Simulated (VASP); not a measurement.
# InAs (F-43m) in VASP: a series of runs

InAs is run at these levels: LDA; tasks: elastic constants.

Program: VASP 6.6.1. These are calculated values, not measurements. Logs are shortened: lines on timing, memory, paths and dates and some standing lists are left out, and cuts for length are marked.

### 1 The cell of the first run

Symmetry: F-43m, No. 216, cubic system. The conventional cell has a = 5.841 Å, b = 5.841 Å, c = 5.841 Å, α = 90.00°, β = 90.00°, γ = 90.00°. In (site symmetry -43m) has 4 As at 2.53 Å within 3.3 Å. Within 3.3 Å of As (site symmetry -43m) lie 4 In at 2.53 Å.

### 2 Elastic constants, LDA

The input, INCAR:

```
ALGO     = Normal         # electronic algorithm
EDIFF    = 1E-8           # SCF threshold, eV
ENCUT    = 600            # plane-wave cutoff, eV
GGA      = CA             # functional
IBRION   = 6              # ionic algorithm
ISIF     = 3              # what is computed and relaxed
ISMEAR   = -1             # smearing method
LASPH    = True           # aspherical terms in the spheres
LCHARG   = True           # write CHGCAR
LREAL    = False          # projectors in reciprocal space
LWAVE    = False          # write WAVECAR
NELM     = 60             # most SCF steps
NFREE    = 2            
NSW      = 1              # ionic steps
POTIM    = 0.015          # step
PREC     = Accurate       # precision mode
SIGMA    = 0.08           # smearing width, eV
```

The input, KPOINTS:

```
k-points
0
Gamma
  14 14 14
```

The input, POSCAR:

```
InAs
1.0
    0.0000000000      2.9206718367      2.9206718367
    2.9206718367      0.0000000000      2.9206718367
    2.9206718367      2.9206718367      0.0000000000
In As
1 1
Direct
    0.0000000000      0.0000000000      0.0000000000
    0.7500000000      0.7500000000      0.7500000000
```

Potentials or basis: VASP PAW LDA potentials, release 64 (In_d, As).

Command:

```
$ cat potpaw_LDA.64/In_d/POTCAR potpaw_LDA.64/As/POTCAR > POTCAR
$ mpirun -np 1 vasp_std > vasp.out
```

OUTCAR:

```text
EDIFF = 1E-8
   ENCUT = 600
   GGA = CA
   IBRION = 6
   ISIF = 3
   ISMEAR = -1
   LASPH = True
   LREAL = False
   NELM = 60
   NFREE = 2
   NSW = 1
   POTIM = 0.015
   PREC = Accurate

 ion  position               nearest neighbor table
   1  0.000  0.000  0.000-   2 2.53   2 2.53   2 2.53   2 2.53
   2  0.750  0.750  0.750-   1 2.53   1 2.53   1 2.53   1 2.53

  LATTYP: Found a face centered cubic cell.
 ALAT       =     5.8413436734

  Lattice vectors:

 A1 = (   0.0000000000,   2.9206718367,   2.9206718367)
 A2 = (   2.9206718367,   0.0000000000,   2.9206718367)
 A3 = (   2.9206718367,   2.9206718367,   0.0000000000)

Analysis of symmetry for initial positions (statically):
=====================================================================
 Subroutine PRICEL returns:
 Original cell was already a primitive cell.

 Routine SETGRP: Setting up the symmetry group for a
 face centered cubic supercell.

 Subroutine GETGRP returns: Found 24 space group operations
 (whereof 24 operations were pure point group operations)
 out of a pool of 48 trial point group operations.

The static configuration has the point symmetry T_d .

Analysis of symmetry for dynamics (positions and initial velocities):
=====================================================================
 Subroutine PRICEL returns:
 Original cell was already a primitive cell.

 Routine SETGRP: Setting up the symmetry group for a
 face centered cubic supercell.

 Subroutine GETGRP returns: Found 24 space group operations
 (whereof 24 operations were pure point group operations)
 out of a pool of 48 trial point group operations.

The dynamic configuration has the point symmetry T_d .

 Subroutine INISYM returns: Found 24 space group operations
 (whereof 24 operations are pure point group operations),
 and found     1 'primitive' translations

----------------------------------------------------------------------------------------

                                     Primitive cell

  volume of cell :      49.8286

  direct lattice vectors                    reciprocal lattice vectors
     0.000000000  2.920671837  2.920671837    -0.171193488  0.171193488  0.171193488
     2.920671837  0.000000000  2.920671837     0.171193488 -0.171193488  0.171193488
     2.920671837  2.920671837  0.000000000     0.171193488  0.171193488 -0.171193488

  length of vectors
     4.130453723  4.130453723  4.130453723     0.296515820  0.296515820  0.296515820

  position of ions in fractional coordinates (direct lattice)
     0.000000000  0.000000000  0.000000000
     0.750000000  0.750000000  0.750000000

  ion indices of the primitive-cell ions
   primitive index   ion index
                 1           1
                 2           2

----------------------------------------------------------------------------------------

 KPOINTS: k-points

Automatic generation of k-mesh.
 Grid dimensions read from file:
 generate k-points for:   14   14   14

 Generating k-lattice:

[... 106 lines left out ...]
  ext. energy  EPLUGINS =         0.00000000
  ---------------------------------------------------
  free energy    TOTEN  =        -8.92556291 eV

  energy without entropy =       -8.92529313  energy(sigma->0) =       -8.92542802

------------------------ aborting loop because EDIFF is reached ----------------------------------------

  FORCE on cell =-STRESS in cart. coord.  units (eV):
  Direction    XX          YY          ZZ          XY          YZ          ZX
  --------------------------------------------------------------------------------------
  -------------------------------------------------------------------------------------
  Total        2.2615058      2.2615058      2.2615058      0.0000000      0.0000000      0.0000000
  in kB       72.7160027     72.7160027     72.7160027      0.0000000      0.0000000      0.0000000
  external PRESSURE =      72.7160027 kB  Pullay stress =       0.0000000 kB
[... 89 lines left out ...]
  FREE ENERGIE OF THE ION-ELECTRON SYSTEM (eV)
  ---------------------------------------------------
  free  energy   TOTEN  =        -8.8875904218 eV

  energy  without entropy=       -8.8873546540  energy(sigma->0) =       -8.88747254

[... ionic steps 4 to 14 ...]

--------------------------------------- Ionic step       15  -------------------------------------------

 number of electron      18.0000000 magnetization

------------------------ aborting loop because EDIFF is reached ----------------------------------------
[... 67 lines left out ...]
--------------------------------------- Ionic step       17  -------------------------------------------

 number of electron      18.0000000 magnetization

 Free energy of the ion-electron system (eV)
  ---------------------------------------------------
  ext. energy  EPLUGINS =         0.00000000
  ---------------------------------------------------
  free energy    TOTEN  =        -8.92444775 eV

  energy without entropy =       -8.92417880  energy(sigma->0) =       -8.92431327

 E-fermi :   5.7115     XC(G=0):  -9.8637

 val. band max:        5.6110542181   @ k =   0.0000   0.0000   0.0000
 cond. band min:       6.4038525866   @ k =   0.0000   0.0714   0.0000
 fundamental gap:      0.7927983684
 Fermi energy:         5.7115088653

 k-point     1 :       0.0000    0.0000    0.0000
  band No.  band energies     occupation
      1      -9.1550      2.00000
      2      -9.1506      2.00000
      3      -9.1450      2.00000
      4      -8.9713      2.00000
      5      -8.9712      2.00000
      6      -7.1702      2.00000
      7       5.4423      1.93318
      8       5.4737      1.90269
      9       5.5033      1.86208
     10       5.6111      1.55656
     11       9.3052      0.00000
     12       9.3271      0.00000
     13       9.3507      0.00000
[... 354 lines left out ...]
  band No.  band energies     occupation
      1      -9.2804      2.00000
      2      -9.1134      2.00000
      3      -9.1066      2.00000
      4      -8.9870      2.00000
      5      -8.9592      2.00000
      6      -6.2965      2.00000
      7       1.5570      2.00000
      8       4.0235      2.00000
      9       4.1422      2.00000
     10       7.9280      0.00000
     11       8.8549      0.00000
     12      10.8222      0.00000
     13      11.1419      0.00000

 [... further k-points ...]
[... 5 lines left out ...]
  --------------------------------------------------------------------------------------
  -------------------------------------------------------------------------------------
  Total        2.2617203      2.2653166      2.2653166      0.0000000     -0.1831994      0.0000000
  in kB       72.7228997     72.8385346     72.8385346      0.0000000     -5.8905555      0.0000000
  external PRESSURE =      72.7999896 kB  Pullay stress =       0.0000000 kB
[... 17 lines left out ...]
  FREE ENERGIE OF THE ION-ELECTRON SYSTEM (eV)
  ---------------------------------------------------
  free  energy   TOTEN  =        -8.9244477469 eV

  energy  without entropy=       -8.9241787970  energy(sigma->0) =       -8.92431327

 INTERNAL STRAIN TENSORS FROM STRAINED CELLS
 ============================================

 INTERNAL STRAIN TENSOR FOR ION    1 for displacements in x,y,z  (eV/Angst):
          X           Y           Z          XY          YZ          ZX
  --------------------------------------------------------------------------------
  x     0.00000    -0.00000     0.00000     0.00000   -12.20448     0.00000
  y     0.00000    -0.00000     0.00000     0.00000    -0.00000   -12.20461
  z     0.00000    -0.00000     0.00000   -12.20400    -0.00000     0.00000

 INTERNAL STRAIN TENSORS FROM DISPLACED ATOMS
 ============================================

 INTERNAL STRAIN TENSOR FOR ION    1 for displacements in x,y,z  (eV/Angst):
          X           Y           Z          XY          YZ          ZX
  --------------------------------------------------------------------------------
  x     0.00000    -0.00000    -0.00000     0.00000   -12.21310     0.00000
  y     0.00000    -0.00000     0.00000     0.00000     0.00000   -12.21310
  z    -0.00000    -0.00000     0.00000   -12.21310     0.00000     0.00000

 INTERNAL STRAIN TENSOR FOR ION    2 for displacements in x,y,z  (eV/Angst):
          X           Y           Z          XY          YZ          ZX
  --------------------------------------------------------------------------------
  x    -0.00000     0.00000     0.00000     0.00000    12.21048     0.00000
  y    -0.00000    -0.00000    -0.00000     0.00000     0.00000    12.21048
  z     0.00000     0.00000    -0.00000    12.21048     0.00000     0.00000

 Eigenvectors and eigenvalues of the dynamical matrix
 ----------------------------------------------------

   1 f  =    7.308998 THz    45.923789 2PiTHz  243.801933 cm-1    30.227574 meV
             X         Y         Z           dx          dy          dz
      0.000000  0.000000  0.000000     0.000000    0.628330    0.000000
      4.381008  4.381008  4.381008     0.000000   -0.777947    0.000000
[... 21 lines left out ...]
   6 f/i=    0.000478 THz     0.003004 2PiTHz    0.015950 cm-1     0.001978 meV
             X         Y         Z           dx          dy          dz
      0.000000  0.000000  0.000000     0.000000    0.000000    0.777947
      4.381008  4.381008  4.381008     0.000000    0.000000    0.628330

--------------------------------------------------------------------------------------------------------

 ELASTIC MODULI CONTR FROM IONIC RELAXATION (kBar)
 Direction    XX          YY          ZZ          XY          YZ          ZX
 --------------------------------------------------------------------------------
 XX          -0.0000      0.0000      0.0000     -0.0000      0.0000      0.0000
 YY           0.0000     -0.0000     -0.0000     -0.0000     -0.0000      0.0000
 ZZ           0.0000     -0.0000     -0.0000      0.0000     -0.0000      0.0000
 XY          -0.0000     -0.0000      0.0000   -483.8667     -0.0000      0.0000
 YZ           0.0000     -0.0000     -0.0000     -0.0000   -483.8667      0.0000
 ZX           0.0000      0.0000      0.0000      0.0000      0.0000   -483.8667
 --------------------------------------------------------------------------------

 TOTAL ELASTIC MODULI (kBar)
 Direction    XX          YY          ZZ          XY          YZ          ZX
 --------------------------------------------------------------------------------
 XX        1071.0510    747.6301    747.6301      0.0000      0.0000     -0.0000
 YY         747.6301   1071.0510    747.6301     -0.0000      0.0000      0.0000
 ZZ         747.6301    747.6301   1071.0510      0.0000      0.0000      0.0000
 XY           0.0000     -0.0000      0.0000    379.3408     -0.0000      0.0000
 YZ           0.0000      0.0000      0.0000     -0.0000    379.3408      0.0000
 ZX          -0.0000      0.0000      0.0000      0.0000      0.0000    379.3408
 --------------------------------------------------------------------------------
```

It took 79 min on 1 thread of Intel Xeon Platinum 8259CL at 2.50GHz (Skylake/Cascade Lake), shared host; peak memory 1.1 GiB.

Results:

```yaml
Elastic_constants_C11_C12_C44: 114, 82, 38 GPa
Voigt_bulk_modulus: 93 GPa
Highest_phonon_frequency_at_Γ_LO-TO_splitting_left_out: 244 cm⁻¹
```

Phonon frequencies in cm⁻¹ (negative: imaginary):
```tsv
q point	frequencies
(0.000, 0.000, 0.000)	0 0 0 244 244 244
```

Elastic tensor in Voigt notation (GPa, in the Cartesian axes of the cell as first typed):
```
114  82  82   0   0   0
 82 114  82   0   0   0
 82  82 114   0   0   0
  0   0   0  38   0   0
  0   0   0   0  38   0
  0   0   0   0   0  38
```

Clamped-ion elastic tensor (GPa):
```
114  82  82   0   0   0
 82 114  82   0   0   0
 82  82 114   0   0   0
  0   0   0  86   0   0
  0   0   0   0  86   0
  0   0   0   0   0  86
```

Note on the elastic constants: the cell is under a pressure of 7.3 GPa, the mean of the first three numbers on OUTCAR's first "in kB" line. With IBRION = 6, VASP's tables follow a convention in which the nine constants of the upper-left block (C11, C12, …, C33) lack the cell's pressure, while stability, moduli and sound speeds follow from the slopes of stress against strain, which include it. So 7.3 GPa was added to those nine, and the others, such as C44, are unchanged. That makes C11 114 GPa in place of 107, and the Voigt bulk modulus 93 GPa in place of 86. The table in the OUTCAR excerpt is as VASP printed it.

Caveat: the cell is under stress, which shifts elastic constants; spin-orbit coupling is left out, which moves the levels of the heavy elements.

### 3 Elastic constants, LDA

This run uses another cell than the first one, of 27.35 Å³/atom.

The input, INCAR:

```
SYSTEM = InAs
PREC     = Accurate       ! precision mode
ENCUT    = 600            ! plane-wave cutoff, eV
EDIFF    = 1E-8           ! SCF threshold, eV
ISMEAR   = -1             ! smearing method
SIGMA    = 0.08           ! smearing width, eV
LREAL    = .FALSE.        ! projectors in reciprocal space
LASPH    = .TRUE.         ! aspherical terms in the spheres
NELM     = 100            ! most SCF steps
ALGO     = Normal         ! electronic algorithm
ISIF     = 3              ! what is computed and relaxed
LWAVE    = .FALSE.        ! write WAVECAR
LCHARG   = .FALSE.        ! write CHGCAR
NBANDS   = 16             ! bands
IBRION   = 6              ! ionic algorithm
NFREE    = 2            
POTIM    = 0.015          ! step
NSW      = 1              ! ionic steps
```

The input, KPOINTS:

```
Automatic mesh
0
G
  14 14 14
  0 0 0
```

The input, POSCAR:

```
InAs
1.0
    0.0000000000      3.0129702486      3.0129702486
    3.0129702486      0.0000000000      3.0129702486
    3.0129702486      3.0129702486      0.0000000000
In As
1 1
Direct
    0.0000000000      0.0000000000      0.0000000000
    0.7500000000      0.7500000000      0.7500000000
```

Potentials or basis: VASP PAW LDA potentials, release 64 (In_d, As).

Command:

```
$ cat potpaw_LDA.64/In_d/POTCAR potpaw_LDA.64/As/POTCAR > POTCAR
$ mpirun -np 1 vasp_std > vasp.out
```

It took 2.3 h on 1 thread of Oxide Virtual Turin-like, shared host; peak memory 1.2 GiB.

The run converged. Its results:

```yaml
Elastic_constants_C11_C12_C44: 86, 49, 38 GPa
Voigt_bulk_modulus: 61 GPa
Highest_phonon_frequency_at_Γ_LO-TO_splitting_left_out: 216 cm⁻¹
```

Phonon frequencies in cm⁻¹ (negative: imaginary):
```tsv
q point	frequencies
(0.000, 0.000, 0.000)	0 0 0 216 216 216
```

Elastic tensor in Voigt notation (GPa, in the Cartesian axes of the cell as first typed):
```
86 49 49  0  0  0
49 86 49  0  0  0
49 49 86  0  0  0
 0  0  0 38  0  0
 0  0  0  0 38  0
 0  0  0  0  0 38
```

Clamped-ion elastic tensor (GPa):
```
86 49 49  0  0  0
49 86 49  0  0  0
49 49 86  0  0  0
 0  0  0 63  0  0
 0  0  0  0 63  0
 0  0  0  0  0 63
```

Note on the elastic constants: here the cell is under a pressure of 0.18 GPa, so 0.18 GPa was added to the nine constants of the upper-left block (C11, C12, …, C33). That makes C11 86 GPa in place of 85.

Caveat: spin-orbit coupling is left out, which moves the levels of the heavy elements.
